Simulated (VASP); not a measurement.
Si7Ge: single point with r2SCAN

Crystal: Si7Ge.

```
Si Ge
1.0
     0.00000   -5.46797    0.00000
     0.00000    0.00000   -5.46797
    10.93594   -2.73398   -2.73398
Si Ge
14 2
Direct
  0.71601 0.71601 0.06312
  0.46601 0.46601 0.56312
  0.03155 0.03155 0.93690
  0.28155 0.28155 0.43690
  0.40655 0.90655 0.18690
  0.15655 0.65655 0.68690
  0.90655 0.40655 0.18690
  0.65655 0.15655 0.68690
  0.59223 0.09709 0.31068
  0.34223 0.84709 0.81068
  0.09709 0.59223 0.31068
  0.84709 0.34223 0.81068
  0.22087 0.22087 0.06312
  0.97087 0.97087 0.56312
  0.53155 0.53155 0.93690
  0.78155 0.78155 0.43690
```

This cell differs from its parent crystal: the part above a cut slid along it.

```yaml
Program: VASP 6.6.1
Task: single point
Functional: r2SCAN
Potentials_or_basis: VASP PAW PBE potentials, release 64 (Si, Ge_d)
Cutoff: 520 eV
k_mesh: 6 × 6 × 3
Occupations: gaussian, width 0.05 eV
Spin: no spin polarisation
Dipole_correction: no
Further_INCAR_settings: LREAL = Auto; ALGO = Normal; EDIFF = 1e-06; NBANDS = 56; ISYM = 0
```

```yaml
Pressure: -0.1 GPa
Largest_force: 0.640 eV/Å
Band_gap_on_the_k_mesh: 0.71 eV (least direct gap 0.88 eV)
```

Forces on the atoms (eV/Å):
```
Si   0.026 -0.451 -0.451
Si   0.011  0.025  0.025
Si   0.210  0.002  0.002
Si   0.003  0.000  0.000
Si   0.001 -0.001 -0.001
Si   0.001  0.002  0.002
Si   0.001 -0.001 -0.001
Si   0.001  0.002  0.002
Si  -0.010  0.026 -0.024
Si  -0.010  0.044 -0.042
Si  -0.010 -0.024  0.026
Si  -0.010 -0.042  0.044
Si   0.026  0.452  0.452
Si   0.010 -0.023 -0.023
Ge  -0.244 -0.005 -0.005
Ge  -0.006 -0.005 -0.005
```

Levels at points of the mesh, in eV from the valence-band top:
| k point | band 40 | band 41 | band 42 | band 43 | band 44 | band 45 |
| --- | --- | --- | --- | --- | --- | --- |
| (0.00, 0.00, 0.00) | -0.01 | 0.00 | 0.00 | 0.88 | 0.98 | 1.22 |
| (0.50, 0.00, 0.00) | -1.80 | -1.36 | -1.27 | 1.66 | 1.76 | 2.61 |
| (0.00, 0.50, 0.00) | -1.80 | -1.36 | -1.27 | 1.66 | 1.76 | 2.61 |
| (0.50, 0.50, 0.00) | -1.29 | -1.23 | -1.22 | 1.52 | 1.81 | 2.49 |

Run time: 22 min on 4 MPI ranks on Oxide Virtual Turin-like Processor (shared host), peak memory 0.83 GiB a rank.

Caveat: the cell differs from its parent crystal (the part above a cut slid along it); the PAW data sets were made with another functional, which shifts forces and pressure a little. A k mesh can miss the band edges.
